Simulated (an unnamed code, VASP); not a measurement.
## Ag2Cl3 in VASP and in the unnamed code

```
Ag Cl
1.0
     3.98311    0.00000    0.00000
    -1.99156    3.44948    0.00000
     0.00000    0.00000    9.17178
Ag Cl
2 3
Direct
  0.33333 0.66667 0.18310
  0.66667 0.33333 0.81690
  0.00000 0.00000 0.00000
  0.33333 0.66667 0.69086
  0.66667 0.33333 0.30914
```

Alike in both runs: functional PBE; k mesh 6 × 6 × 4; occupations gaussian, width 0.1 eV; no spin polarisation.

The unnamed code relaxed the structure, and its values are those at the end. VASP's run is a single point on that final structure, the one shown.

```csv
,VASP,unnamed code
version,VASP 6.6.1,unnamed code
potentials or method,"VASP PAW PBE potentials, release 64 (Ag, Cl), cutoff 520 eV","scalar-relativistic, plane waves, PAW"
valence electrons in the cell,43,59
```

The unnamed code gave:

* gap on the k mesh at the Fermi level (eV): none
* pressure (GPa): 0.1
* rms of the force components (eV/Å): 0.005

Question: What did VASP give for the same quantities?

Answer: gap on the k mesh at the Fermi level (eV): none; pressure (GPa): -0.1; rms of the force components (eV/Å): 0.009.

A gap of «none» marks a metal or a gap that the smearing closes. VASP's potentials hold 43 valence electrons a cell and the unnamed code's 59, so a difference there can come from the potentials and not from the codes.

Run times:

|  | VASP | unnamed code |
| --- | --- | --- |
| wall time | not given | 81 s |
| run on | 1 core | 1 thread |
| processor | Intel Xeon 8259CL | Intel Xeon 6975P-C (Granite Rapids) |
| launch command | `mpirun -np 1 vasp_std > vasp.out` | `dft run input.yaml --threads 1 --pin off --max-ram 2560MiB --backend cpu --events-out ev --progress --plain --runs-dir out` |

Each run was timed once on a host shared with other jobs, which can slow it. The unnamed code's time covers its whole relaxation, of 15 steps. The unnamed code was a development build.
